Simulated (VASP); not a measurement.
# Ca in VASP: single point with PBE

Aim: the single point of Ca with PBE.

All numbers are computed with VASP 6.6.1; they aren't measurements. Logs are shortened: lines on timing, memory, paths and dates and some standing lists are left out, and cuts for length are marked.

### Step 1. The cell of the first run

The cell holds a sublattice, 2 atoms: a = 4.612 Å, b = 5.798 Å, c = 5.836 Å, α = 78.12°, β = 66.73°, γ = 66.56°.

### Step 2. Single point, PBE

File INCAR:

```
SYSTEM = Ca
PREC = Accurate
ENCUT = 400
EDIFF = 1E-6
ISMEAR = 0
SIGMA = 0.1
LREAL = .FALSE.
LASPH = .TRUE.
NELM = 120
ALGO = Normal
ISIF = 2
LWAVE = .FALSE.
LCHARG = .FALSE.
GGA = PE
NBANDS = 17
GGA_COMPAT = .FALSE.
```

File KPOINTS:

```
regular mesh
0
G
  8 8 8
  0 0 0
```

File POSCAR:

```
Ca
1.0
    0.0000000000     -4.6121553000      0.0000000000
   -5.3193840880     -2.3060776500      0.0000000000
   -0.3095943569     -2.3060776500     -5.3524922676
Ca
2
Direct
    0.5502378000      0.2032781700      0.6962462300
    0.4497622000      0.7967218300      0.3037537700
```

Potentials or basis: VASP PAW PBE potentials, release 64 (Ca_sv).

On the command line:

```sh
$ cat potpaw_PBE.64/Ca_sv/POTCAR > POTCAR
$ mpirun -np 1 vasp_std > vasp.out
```

OUTCAR:

```text
SYSTEM = Ca
   PREC = Accurate
   ENCUT = 400
   EDIFF = 1E-6
   ISMEAR = 0
   LREAL = .FALSE.
   LASPH = .TRUE.
   NELM = 120
   ISIF = 2
   GGA = PE

 ion  position               nearest neighbor table
   1  0.550  0.203  0.696-
   2  0.450  0.797  0.304-

  LATTYP: Found a base centered monoclinic cell.
 ALAT       =    10.6387681760
 B/A-ratio  =     0.4335234328
 C/A-ratio  =     0.6891066513
 COS(beta)  =    -0.6833476589

  Lattice vectors:

 A1 = (  -5.3193840880,  -2.3060776500,   0.0000000000)
 A2 = (  -5.3193840880,   2.3060776500,   0.0000000000)
 A3 = (   5.0097897311,   0.0000000000,  -5.3524922676)

Analysis of symmetry for initial positions (statically):
=====================================================================
 Subroutine PRICEL returns:
 Original cell was already a primitive cell.

 Routine SETGRP: Setting up the symmetry group for a
 base centered monoclinic supercell.

 Subroutine GETGRP returns: Found  4 space group operations
 (whereof  4 operations were pure point group operations)
 out of a pool of  4 trial point group operations.

The static configuration has the point symmetry C_2h.

Analysis of symmetry for dynamics (positions and initial velocities):
=====================================================================
 Subroutine PRICEL returns:
 Original cell was already a primitive cell.

 Routine SETGRP: Setting up the symmetry group for a
 base centered monoclinic supercell.

 Subroutine GETGRP returns: Found  4 space group operations
 (whereof  4 operations were pure point group operations)
 out of a pool of  4 trial point group operations.

The dynamic configuration has the point symmetry C_2h.

 Subroutine INISYM returns: Found  4 space group operations
 (whereof  4 operations are pure point group operations),
 and found     1 'primitive' translations

----------------------------------------------------------------------------------------

                                     Primitive cell

  volume of cell :     131.3171

  direct lattice vectors                    reciprocal lattice vectors
     0.000000000 -4.612155300  0.000000000     0.093995845 -0.216818371  0.087977599
    -5.319384088 -2.306077650  0.000000000    -0.187991689  0.000000000  0.010873657
    -0.309594357 -2.306077650 -5.352492268     0.000000000  0.000000000 -0.186828855

  length of vectors
     4.612155300  5.797744493  5.836352994     0.252161620  0.188305899  0.186828855

  position of ions in fractional coordinates (direct lattice)
     0.550237800  0.203278170  0.696246230
     0.449762200  0.796721830  0.303753770

  ion indices of the primitive-cell ions
   primitive index   ion index
                 1           1
                 2           2

----------------------------------------------------------------------------------------

 KPOINTS: regular mesh

Automatic generation of k-mesh.
 Grid dimensions read from file:
 generate k-points for:    8    8    8

 Generating k-lattice:

  Cartesian coordinates                     Fractional coordinates (reciprocal lattice)
     0.011749481 -0.027102296  0.010997200     0.125000000  0.000000000  0.000000000
    -0.023498961  0.000000000  0.001359207     0.000000000  0.125000000 -0.000000000
     0.000000000  0.000000000 -0.023353607     0.000000000  0.000000000  0.125000000

  Length of vectors
     0.031520203  0.023538237  0.023353607

  Shift w.r.t. Gamma in fractional coordinates (k-lattice)
     0.000000000  0.000000000  0.000000000

 Subroutine IBZKPT returns following result:
 ===========================================

 Found    150 irreducible k-points:

 Following reciprocal coordinates:
            Coordinates               Weight
  0.000000  0.000000  0.000000      1.000000
  0.125000 -0.000000 -0.000000      4.000000
  0.250000 -0.000000 -0.000000      4.000000
  0.375000 -0.000000 -0.000000      4.000000
  0.500000 -0.000000 -0.000000      2.000000
  0.000000  0.125000  0.000000      2.000000
[... 16 lines left out ...]
  0.125000  0.375000 -0.000000      4.000000
  0.250000  0.375000  0.000000      4.000000
 [... further k-points ...]
   k-points           NKPTS =    150   k-points in BZ     NKDIM =    150   number of bands    NBANDS=     17
   number of dos      NEDOS =    301   number of ions     NIONS =      2
   total plane-waves  NPLWV =  48000
   dimension x,y,z NGX =    30 NGY =   40 NGZ =   40
   dimension x,y,z NGXF=    60 NGYF=   80 NGZF=   80
   ions per type =               2
   NGX,Y,Z   is equivalent  to a cutoff of  10.81, 11.47, 11.39 a.u.
   NGXF,Y,Z  is equivalent  to a cutoff of  21.63, 22.94, 22.79 a.u.
 SYSTEM =  Ca
   PREC   = accura    normal or accurate (medium, high low for compatibility)
   ISTART =      0    job   : 0-new  1-cont  2-samecut
   ICHARG =      2    charge: 1-file 2-atom 10-const
   ISPIN  =      1    spin polarized calculation?
   LNONCOLLINEAR =      F non collinear calculations
   LSORBIT =      F    spin-orbit coupling
   LASPH  =      T    aspherical Exc in radial PAW
   ENCUT  =  400.0 eV  29.40 Ry    5.42 a.u.   7.52  9.45  9.52*2*pi/ulx,y,z
   NELM   =    120;   NELMIN=  2; NELMDL= -5     # of ELM steps
   EDIFF  = 0.1E-05   stopping-criterion for ELM
   LREAL  =      F    real-space projection
   EDIFFG = 0.1E-04   stopping-criterion for IOM
   NSW    =      0    number of steps for IOM
   IBRION =     -1    ionic relax: 0-MD 1-quasi-New 2-CG
   NFREE  =      0    steps in history (QN), initial steepest desc. (CG)
   ISIF   =      2    stress and relaxation
   ISYM   =      2    0-nonsym 1-usesym 2-fastsym
   POTIM  = 0.5000    time-step for ionic-motion
   TEBEG  =    0.0;   TEEND  =   0.0 temperature during run
   PSTRESS=    0.0 pullay stress
   NELECT =      20.0000    total number of electrons
   NUPDOWN=      -1.0000    fix difference up-down
   EMIN   =  10.00;   EMAX   =-10.00  energy-range for DOS
   EFERMI =   0.00;   METHOD = LEGACY
   ISMEAR =     0;   SIGMA  =   0.10  broadening in eV -4-tet -1-fermi 0-gaus
   EFERMI_NEDOS =   21; number of points for ismear=-14 and -15
   IALGO  =     38    algorithm
   IMIX   =      4    mixing-type and parameters
     AMIX     =   0.40;   BMIX     =  1.00
     AMIX_MAG =   1.60;   BMIX_MAG =  1.00
  volume/ion in A,a.u.               =      65.66       443.09
  Fermi-wavevector in a.u.,A,eV,Ry     =   0.874268  1.652126 10.399529  0.764344
  Thomas-Fermi vector in A             =   1.993775
   LORBIT       =      0    0 simple, 1 ext, 2 COOP (PROOUT), +10 PAW based schemes
   GGA     = PE    functional components
   LHFCALC =     F    Hartree Fock is set to
   AEXX    =    0.0000 exact exchange contribution
   IVDW    =     0    specifies the selected vdW correction
   LEPSILON=     F    determine dielectric tensor
   LRPA    =     F    only Hartree local field effects (RPA)
 non-spin polarized calculation
 Gauss-broadening in eV      SIGMA  =   0.10
  energy-cutoff  :      400.00
  volume of cell :      131.32
 maximum number of plane-waves:      2408
   NGX = 15   NGY = 19   NGZ = 19

 number of electron      19.9999999 magnetization

 Free energy of the ion-electron system (eV)
  ---------------------------------------------------
  ext. energy  EPLUGINS =         0.00000000
  ---------------------------------------------------
  free energy    TOTEN  =        -2.60322521 eV

  energy without entropy =       -2.58429308  energy(sigma->0) =       -2.59375915

 E-fermi :   0.4658     XC(G=0):  -6.4243

 val. band max:        0.4546041306   @ k =  -0.1250  -0.1250   0.1250
 cond. band min:       0.4755014236   @ k =   0.1250   0.2500  -0.0000
 fundamental gap:      0.0208972930
 Fermi energy:         0.4658387763

 k-point     1 :       0.0000    0.0000    0.0000
  band No.  band energies     occupation
      1     -42.5490      2.00000
      2     -42.5364      2.00000
      3     -23.5506      2.00000
      4     -23.5220      2.00000
      5     -23.4900      2.00000
      6     -23.4809      2.00000
[... 9 lines left out ...]
     16       2.4047      0.00000
     17       2.9642      0.00000

 k-point     2 :       0.1250   -0.0000   -0.0000
  band No.  band energies     occupation
      1     -42.5486      2.00000
      2     -42.5367      2.00000
      3     -23.5511      2.00000
      4     -23.5215      2.00000
      5     -23.4953      2.00000
      6     -23.4793      2.00000
[... 9 lines left out ...]
     16       2.3755      0.00000
     17       2.4858      0.00000

 k-point     3 :       0.2500   -0.0000   -0.0000
  band No.  band energies     occupation
      1     -42.5477      2.00000
      2     -42.5373      2.00000
      3     -23.5521      2.00000
      4     -23.5207      2.00000
      5     -23.5041      2.00000
      6     -23.4805      2.00000
[... 9 lines left out ...]
     16       2.2423      0.00000
     17       2.5614      0.00000

 k-point     4 :       0.3750   -0.0000   -0.0000
  band No.  band energies     occupation
      1     -42.5467      2.00000
      2     -42.5381      2.00000
      3     -23.5530      2.00000
      4     -23.5210      2.00000
      5     -23.5112      2.00000
      6     -23.4812      2.00000
[... 9 lines left out ...]
     16       2.2823      0.00000
     17       2.7940      0.00000
[... 343 lines left out ...]
      1     -42.5456      2.00000
      2     -42.5399      2.00000
      3     -23.5292      2.00000
      4     -23.5244      2.00000
      5     -23.4949      2.00000
      6     -23.4829      2.00000
[... 9 lines left out ...]
     16       2.3415      0.00000
     17       2.5391      0.00000

 k-point    23 :       0.1250    0.3750   -0.0000
  band No.  band energies     occupation
      1     -42.5458      2.00000
      2     -42.5395      2.00000
      3     -23.5266      2.00000
      4     -23.5255      2.00000
      5     -23.4975      2.00000
      6     -23.4830      2.00000
[... 9 lines left out ...]
     16       2.4662      0.00000
     17       2.5374      0.00000

 k-point    24 :       0.2500    0.3750    0.0000
  band No.  band energies     occupation
      1     -42.5456      2.00000
      2     -42.5395      2.00000
      3     -23.5263      2.00000
      4     -23.5240      2.00000
      5     -23.5030      2.00000
      6     -23.4852      2.00000
[... 9 lines left out ...]
     16       2.3597      0.00000
     17       2.6542      0.00000

 [... further k-points ...]
[... 5 lines left out ...]
  --------------------------------------------------------------------------------------
  -------------------------------------------------------------------------------------
  Total       -0.8476838     -2.5384509     -0.8393035      0.0000000      0.0000000     -0.8754125
  in kB      -10.3424436    -30.9711998    -10.2401961      0.0000000      0.0000000    -10.6807558
  external PRESSURE =     -17.1846132 kB  Pullay stress =       0.0000000 kB

 VOLUME and BASIS-vectors are now :
 -----------------------------------------------------------------------------
  energy-cutoff  :      400.00
  volume of cell :      131.32
      direct lattice vectors                 reciprocal lattice vectors
     0.000000000 -4.612155300  0.000000000     0.093995845 -0.216818371  0.087977599
    -5.319384088 -2.306077650  0.000000000    -0.187991689  0.000000000  0.010873657
    -0.309594357 -2.306077650 -5.352492268     0.000000000  0.000000000 -0.186828855

 POSITION                                       TOTAL-FORCE (eV/Angst)
 -----------------------------------------------------------------------------------
     -1.29687     -4.61216     -3.72665        -0.155105      0.000000     -0.281297
     -4.33211     -4.61216     -1.62584         0.155105     -0.000000      0.281297
 -----------------------------------------------------------------------------------
    total drift:                               -0.000000     -0.000000     -0.000000

  FREE ENERGIE OF THE ION-ELECTRON SYSTEM (eV)
  ---------------------------------------------------
  free  energy   TOTEN  =        -2.6032252145 eV

  energy  without entropy=       -2.5842930835  energy(sigma->0) =       -2.59375915
```

Run time: 3.9 min. Hardware: 1 thread of Intel Xeon 8259CL, shared host; peak memory 0.33 GiB.

Results:

- Free energy: -2.6032 eV
- Pressure: -1.7 GPa
- Largest force: 0.321 eV/Å
- Band gap on the k mesh: zero (bands 10 and 11 overlap by 0.81 eV)

Forces in eV/Å, atoms in the order of the input:
```
Ca  -0.155  0.000 -0.281
Ca   0.155  0.000  0.281
```

Levels at points of the mesh, in eV from the Fermi level:
```tsv
k point	band 8	band 9	band 10	band 11	band 12	band 13
(0.00, 0.00, 0.00)	-23.92	-3.25	0.25	0.66	0.80	1.36
(0.50, 0.00, 0.00)	-23.92	-1.27	-0.53	0.17	0.72	0.82
(0.00, 0.50, 0.00)	-23.94	-2.09	-1.56	0.72	0.81	1.09
(0.50, 0.50, 0.00)	-23.94	-0.84	-0.82	0.50	0.51	0.90
(0.00, 0.00, 0.50)	-23.94	-2.14	-1.54	0.73	0.81	1.15
(0.00, 0.50, 0.50)	-23.92	-1.10	-1.04	-0.22	-0.16	0.66
```

The gap in the log of VASP goes by the Fermi energy; the results here count the filled bands.